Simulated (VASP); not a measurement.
Set up this calculation in VASP 6.6.1, as the native input.

```
Task                   : single point
Functional             : r2SCAN
Dispersion             : rVV10
Potentials or basis    : VASP PAW PBE potentials, release 64 (Ta_pv)
Cutoff                 : 550 eV
k mesh                 : 8 × 8 × 8
Occupations            : gaussian, width 0.1 eV
Spin                   : no spin polarisation
Dipole correction      : no
Further INCAR settings : ALGO = Normal; EDIFF = 1e-06; NBANDS = 12
```

The system is Ta.

```
CELL_PARAMETERS angstrom
-1.64000 1.64000 1.64000
1.64000 -1.64000 1.64000
1.64000 1.64000 -1.64000
ATOMIC_POSITIONS crystal
Ta 0.00000 0.00000 0.00000
```

One way to write it, as run:

POSCAR

```
Ta
1.0
   -1.6400000000      1.6400000000      1.6400000000
    1.6400000000     -1.6400000000      1.6400000000
    1.6400000000      1.6400000000     -1.6400000000
Ta
1
Direct
    0.0000000000      0.0000000000      0.0000000000
```

INCAR.step1

```
PREC = Accurate
ENCUT = 550
ISMEAR = 0
SIGMA = 0.1
LREAL = F
LASPH = T
NELM = 120
NBANDS = 12
GGA = PE
ALGO = Normal
EDIFF = 1E-5
LWAVE = T
LCHARG = F
GGA_COMPAT = F
```

INCAR.step2

```
PREC = Accurate
ENCUT = 550
EDIFF = 1E-6
ISMEAR = 0
SIGMA = 0.1
LREAL = F
LASPH = T
NELM = 120
ALGO = Normal
ISIF = 2
LWAVE = F
LCHARG = F
METAGGA = R2SCAN
LMIXTAU = T
LUSE_VDW = T
IVDW_NL = 2
BPARAM = 11.95
CPARAM = 0.0093
NBANDS = 12
ISTART = 1
GGA_COMPAT = F
```

KPOINTS

```
regular mesh
0
Gamma
  8 8 8
```

Potentials or basis: VASP PAW PBE potentials, release 64 (Ta_pv).

The run is started by

```bash
$ cat potpaw_PBE.64/Ta_pv/POTCAR > POTCAR
$ cp INCAR.step1 INCAR
$ mpirun -np 1 vasp_std > vasp.out
$ cp INCAR.step2 INCAR
$ mpirun -np 1 vasp_std > vasp.out
```

It gave:

```json
{"Pressure": "1.7 GPa", "Band gap on the k mesh": "zero (an odd number of electrons rules out a gap without spin polarisation)"}
```

Caveat: the PAW data sets were made with another functional, which shifts forces and pressure a little; spin-orbit coupling is left out, which moves the levels of the heavy elements.

Wall time 84 s on 1 thread of Intel Xeon 8259CL, with other jobs on the host, peak memory 0.22 GiB.
